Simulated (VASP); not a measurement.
Here is a VASP 6.6.1 calculation.

Contents of INCAR:

```
  ALGO = Normal
  DIPOL = 0.5 0.5 0.500
  EDIFF = 1E-6
  ENCUT = 520
  GGA = PE
  GGA_COMPAT = False
  IDIPOL = 3
  ISIF = 2
  ISMEAR = 0
  IVDW = 12
  LASPH = True
  LCHARG = True
  LDIPOL = True
  LELF = True
  LREAL = False
  LVACPOTAV = True
  LVHAR = True
  LWAVE = False
  NBANDS = 21
  NELM = 120
  NELMDL = -8
  PREC = Accurate
  SIGMA = 0.05
```

File KPOINTS:

```
k-points
0
Gamma
  15 15 1
```

The input POSCAR:

```
PbF2
1.0
    3.7284507189      0.0000000000      0.0000000000
   -1.8642253595      3.2289330393      0.0000000000
    0.0000000000      0.0000000000     22.4494930145
Pb F
1 2
Direct
    0.0000000000      0.0000000000      0.5000002771
    0.3333333333      0.6666666667      0.5572021589
    0.3333333333      0.6666666667      0.4427975639
```

Potentials or basis: VASP PAW PBE potentials, release 64 (Pb_d, F).

The run is started by

```sh
$ cat potpaw_PBE.64/Pb_d/POTCAR potpaw_PBE.64/F/POTCAR > POTCAR
$ mpirun -np 1 vasp_std > vasp.out
```

(1) Estimate the band gap on the k mesh.

(2) Predict the dispersion energy per atom.

(3) Predict the largest force.

## Answers

(1) 3.58 eV (least direct gap 3.88 eV).

(2) -0.081 eV.

(3) 0.007 eV/Å.

Caveat: spin-orbit coupling is left out, which moves the levels of the heavy elements.

Time and hardware: the PBE+D3(BJ) single point behind this (3 atoms in its input) took 3 min of wall time on one MPI rank of Intel Xeon (Emerald Rapids). The host was shared, so the time is rough.
